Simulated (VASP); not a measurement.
# Ba in VASP: single point with PBE

Aim: the single point of Ba with PBE.

Everything below comes from runs of VASP 6.6.1. Logs are shortened: lines on timing, memory, paths and dates and some standing lists are left out, and cuts for length are marked.

## (1) The cell of the first run

The cell holds a slab with vacuum, 1 atom: a = 4.141 Å, b = 4.141 Å, c = 13.000 Å, α = 90.00°, β = 90.00°, γ = 123.65°.

## (2) Single point, PBE, non-collinear spin, zero start, spin-orbit coupling

INCAR

```
ALGO = Normal
EDIFF = 1E-6
ENCUT = 400
GGA = PE
GGA_COMPAT = F
ISIF = 2
ISMEAR = 0
LASPH = T
LCHARG = F
LORBIT = 11
LORBMOM = T
LREAL = F
LSORBIT = T
LWAVE = F
MAGMOM = 0 0 0
NBANDS = 21
NELM = 200
NELMDL = -8
PREC = Accurate
SIGMA = 0.05
```

KPOINTS

```
k-points
0
Gamma
  20 20 1
```

POSCAR

```
Ba
1.0
    1.9550000000     -3.6500000000      0.0000000000
    1.9550000000      3.6500000000      0.0000000000
    0.0000000000      0.0000000000     13.0000000000
Ba
1
Direct
    0.0000000000      0.0000000000      0.5000000000
```

Potentials or basis: VASP PAW PBE potentials, release 64 (Ba_sv).

The run is started by

```
$ cat potpaw_PBE.64/Ba_sv/POTCAR > POTCAR
$ mpirun -np 1 vasp_ncl > vasp.out
```

OUTCAR:

```text
EDIFF = 1E-6
   ENCUT = 400
   GGA = PE
   ISIF = 2
   ISMEAR = 0
   LASPH = T
   LORBIT = 11
   LREAL = F
   LSORBIT = T
   NELM = 200
   NELMDL = -8
   PREC = Accurate

 ion  position               nearest neighbor table
   1  0.000  0.000  0.500-

  LATTYP: Found a base centered orthorhombic cell.
 ALAT       =     3.9100000000
 B/A-ratio  =     1.8670076726
 C/A-ratio  =     3.3248081841

  Lattice vectors:

 A1 = (   1.9550000000,  -3.6500000000,   0.0000000000)
 A2 = (   1.9550000000,   3.6500000000,   0.0000000000)
 A3 = (   0.0000000000,   0.0000000000,  13.0000000000)

Analysis of symmetry for initial positions (statically):
=====================================================================
 Subroutine PRICEL returns:
 Original cell was already a primitive cell.

 Routine SETGRP: Setting up the symmetry group for a
 base centered orthorhombic supercell.

 Subroutine GETGRP returns: Found  8 space group operations
 (whereof  8 operations were pure point group operations)
 out of a pool of  8 trial point group operations.

The static configuration has the point symmetry D_2h.

Analysis of symmetry for dynamics (positions and initial velocities):
=====================================================================
 Subroutine PRICEL returns:
 Original cell was already a primitive cell.

 Routine SETGRP: Setting up the symmetry group for a
 base centered orthorhombic supercell.

 Subroutine GETGRP returns: Found  8 space group operations
 (whereof  8 operations were pure point group operations)
 out of a pool of  8 trial point group operations.

The dynamic configuration has the point symmetry D_2h.

Analysis of structural, dynamic, and magnetic symmetry:
=====================================================================
 Subroutine PRICEL returns:
 Original cell was already a primitive cell.

 Routine SETGRP: Setting up the symmetry group for a
 base centered orthorhombic supercell.

 Subroutine GETGRP returns: Found  8 space group operations
 (whereof  8 operations were pure point group operations)
 out of a pool of  8 trial point group operations.

The overall configuration has the point symmetry D_2h.

 Subroutine INISYM returns: Found  8 space group operations
 (whereof  8 operations are pure point group operations),
 and found     1 'primitive' translations

----------------------------------------------------------------------------------------

                                     Primitive cell

  volume of cell :     185.5295

  direct lattice vectors                    reciprocal lattice vectors
     1.955000000 -3.650000000  0.000000000     0.255754476 -0.136986301  0.000000000
     1.955000000  3.650000000  0.000000000     0.255754476  0.136986301  0.000000000
     0.000000000  0.000000000 13.000000000     0.000000000  0.000000000  0.076923077

  length of vectors
     4.140594764  4.140594764 13.000000000     0.290130313  0.290130313  0.076923077

  position of ions in fractional coordinates (direct lattice)
     0.000000000  0.000000000  0.500000000

  ion indices of the primitive-cell ions
   primitive index   ion index
                 1           1

----------------------------------------------------------------------------------------

 KPOINTS: k-points

Automatic generation of k-mesh.
 Grid dimensions read from file:
 generate k-points for:   20   20    1

 Generating k-lattice:

  Cartesian coordinates                     Fractional coordinates (reciprocal lattice)
     0.012787724 -0.006849315  0.000000000     0.050000000  0.000000000  0.000000000
     0.012787724  0.006849315  0.000000000     0.000000000  0.050000000  0.000000000
     0.000000000  0.000000000  0.076923077     0.000000000  0.000000000  1.000000000

[... 52 lines left out ...]
   LSORBIT =      T    spin-orbit coupling
   LASPH  =      T    aspherical Exc in radial PAW
   ENCUT  =  400.0 eV  29.40 Ry    5.42 a.u.   6.75  6.75 21.20*2*pi/ulx,y,z
   NELM   =    200;   NELMIN=  2; NELMDL= -8     # of ELM steps
   EDIFF  = 0.1E-05   stopping-criterion for ELM
   LREAL  =      F    real-space projection
   EDIFFG = 0.1E-04   stopping-criterion for IOM
   NSW    =      0    number of steps for IOM
   IBRION =     -1    ionic relax: 0-MD 1-quasi-New 2-CG
   NFREE  =      0    steps in history (QN), initial steepest desc. (CG)
   ISIF   =      2    stress and relaxation
   ISYM   =      2    0-nonsym 1-usesym 2-fastsym
   POTIM  = 0.5000    time-step for ionic-motion
   TEBEG  =    0.0;   TEEND  =   0.0 temperature during run
   PSTRESS=    0.0 pullay stress
   NELECT =      10.0000    total number of electrons
   NUPDOWN=      -1.0000    fix difference up-down
   EMIN   =  10.00;   EMAX   =-10.00  energy-range for DOS
   EFERMI =   0.00;   METHOD = LEGACY
   ISMEAR =     0;   SIGMA  =   0.05  broadening in eV -4-tet -1-fermi 0-gaus
   EFERMI_NEDOS =   21; number of points for ismear=-14 and -15
   IALGO  =     38    algorithm
   IMIX   =      4    mixing-type and parameters
     AMIX     =   0.40;   BMIX     =  1.00
     AMIX_MAG =   1.60;   BMIX_MAG =  1.00
  volume/ion in A,a.u.               =     185.53      1252.01
  Fermi-wavevector in a.u.,A,eV,Ry     =   0.618401  1.168609  5.203145  0.382420
  Thomas-Fermi vector in A             =   1.676830
   LORBIT       =     11    0 simple, 1 ext, 2 COOP (PROOUT), +10 PAW based schemes
   GGA     = PE    functional components
   LHFCALC =     F    Hartree Fock is set to
   AEXX    =    0.0000 exact exchange contribution
   IVDW    =     0    specifies the selected vdW correction
   LEPSILON=     F    determine dielectric tensor
   LRPA    =     F    only Hartree local field effects (RPA)
 Gauss-broadening in eV      SIGMA  =   0.05
  energy-cutoff  :      400.00
  volume of cell :      185.53
 maximum number of plane-waves:      6796
   NGX = 13   NGY = 13   NGZ = 43

 number of electron      10.0000002 magnetization       0.0000000      0.0000000      0.0000000

 number of electron      10.0000002 magnetization      -0.0000000      0.0000000     -0.0000000

 number of electron      10.0000002 magnetization      -0.0000000      0.0000000      0.0000000

 number of electron      10.0000002 magnetization      -0.0000000     -0.0000000     -0.0000000

 Free energy of the ion-electron system (eV)
  ---------------------------------------------------
  ext. energy  EPLUGINS =         0.00000000
  ---------------------------------------------------
  free energy    TOTEN  =        -1.25318286 eV

  energy without entropy =       -1.24798693  energy(sigma->0) =       -1.25058489

 E-fermi :  -0.7749     XC(G=0):  -3.4039

 val. band max:       -0.7764608241   @ k =   0.3500   0.0500   0.0000
 cond. band min:      -0.7732498529   @ k =  -0.3500   0.3500   0.0000
 fundamental gap:      0.0032109712
 Fermi energy:        -0.7748845355

 k-point     1 :       0.0000    0.0000    0.0000
  band No.  band energies     occupation
      1     -29.9840      1.00000
      2     -29.9840      1.00000
      3     -16.3220      1.00000
      4     -16.3220      1.00000
      5     -14.4705      1.00000
      6     -14.4705      1.00000
[... 565 lines left out ...]
     20       2.3174      0.00000
     21       2.5414      0.00000

 [... further k-points ...]

------------------------ aborting loop because EDIFF is reached ----------------------------------------

  FORCE on cell =-STRESS in cart. coord.  units (eV):
  Direction    XX          YY          ZZ          XY          YZ          ZX
  --------------------------------------------------------------------------------------
  -------------------------------------------------------------------------------------
  Total        1.2827344      0.6614182     -0.0096713      0.0000000      0.0000000      0.0000000
  in kB       11.0773114      5.7118102     -0.0835188      0.0000000      0.0000000      0.0000000
  external PRESSURE =       5.5685342 kB  Pullay stress =       0.0000000 kB

 VOLUME and BASIS-vectors are now :
 -----------------------------------------------------------------------------
  energy-cutoff  :      400.00
  volume of cell :      185.53
      direct lattice vectors                 reciprocal lattice vectors
     1.955000000 -3.650000000  0.000000000     0.255754476 -0.136986301  0.000000000
     1.955000000  3.650000000  0.000000000     0.255754476  0.136986301  0.000000000
     0.000000000  0.000000000 13.000000000     0.000000000  0.000000000  0.076923077

 POSITION                                       TOTAL-FORCE (eV/Angst)
 -----------------------------------------------------------------------------------
      0.00000      0.00000      6.50000         0.000000      0.000000      0.000000
 -----------------------------------------------------------------------------------
    total drift:                                0.000000      0.000000      0.000000

  FREE ENERGIE OF THE ION-ELECTRON SYSTEM (eV)
  ---------------------------------------------------
  free  energy   TOTEN  =        -1.2531828595 eV

  energy  without entropy=       -1.2479869264  energy(sigma->0) =       -1.25058489

 orbital moment (x)

 # of ion     p       d       tot
 ----------------------------------------
  1         0.000   0.000   0.000
 ----------------------------------------
            0.000   0.000   0.000

 orbital moment (y)

 # of ion     p       d       tot
 ----------------------------------------
  1         0.000   0.000   0.000
 ----------------------------------------
            0.000   0.000   0.000

 orbital moment (z)

 # of ion     p       d       tot
 ----------------------------------------
  1         0.000   0.000   0.000
 ----------------------------------------
            0.000   0.000   0.000

 Spin-Orbit-Coupling matrix elements

 Ion:    1  E_soc:     -0.4024676
 l=   1
     0.0000000    -0.0665452    -0.0670046
    -0.0665452     0.0000000    -0.0665184
    -0.0670046    -0.0665184     0.0000000
 l=   2
     0.0000000    -0.0001705     0.0000000    -0.0002121    -0.0002551
    -0.0001705     0.0000000    -0.0000987    -0.0000717    -0.0001006
     0.0000000    -0.0000987     0.0000000    -0.0000970     0.0000000
    -0.0002121    -0.0000717    -0.0000970     0.0000000    -0.0001598
    -0.0002551    -0.0001006     0.0000000    -0.0001598     0.0000000
 l=   3
     0.0000000     0.0000000     0.0000000     0.0000000     0.0000000     0.0000000     0.0000000
     0.0000000     0.0000000     0.0000000     0.0000000     0.0000000     0.0000000     0.0000000
     0.0000000     0.0000000     0.0000000     0.0000000     0.0000000     0.0000000     0.0000000
     0.0000000     0.0000000     0.0000000     0.0000000     0.0000000     0.0000000     0.0000000
     0.0000000     0.0000000     0.0000000     0.0000000     0.0000000     0.0000000     0.0000000
     0.0000000     0.0000000     0.0000000     0.0000000     0.0000000     0.0000000     0.0000000
     0.0000000     0.0000000     0.0000000     0.0000000     0.0000000     0.0000000     0.0000000

 total charge

# of ion       s       p       d       tot
------------------------------------------
    1        2.083   5.520   0.358   7.961

 magnetization (x)

# of ion       s       p       d       tot
------------------------------------------
    1        0.000   0.000   0.000   0.000

 magnetization (y)

# of ion       s       p       d       tot
------------------------------------------
    1        0.000   0.000   0.000   0.000

 magnetization (z)

# of ion       s       p       d       tot
------------------------------------------
    1        0.000  -0.000   0.000  -0.000
```

Run time: 12 min. Hardware: 1 thread of Oxide Virtual Turin-like, shared host; peak memory 0.75 GiB.

What came out:

```yaml
Free_energy: -1.2532 eV
Net_moment: 0.00 μB per cell
Valence_electrons_inside_the_program's_atomic_spheres: Ba 7.96
```

Moments on the atoms (μB; x, y, z):
```
Ba  0.00 0.00 0.00
```

Caveat: there is no dipole correction, which matters where the two faces differ.
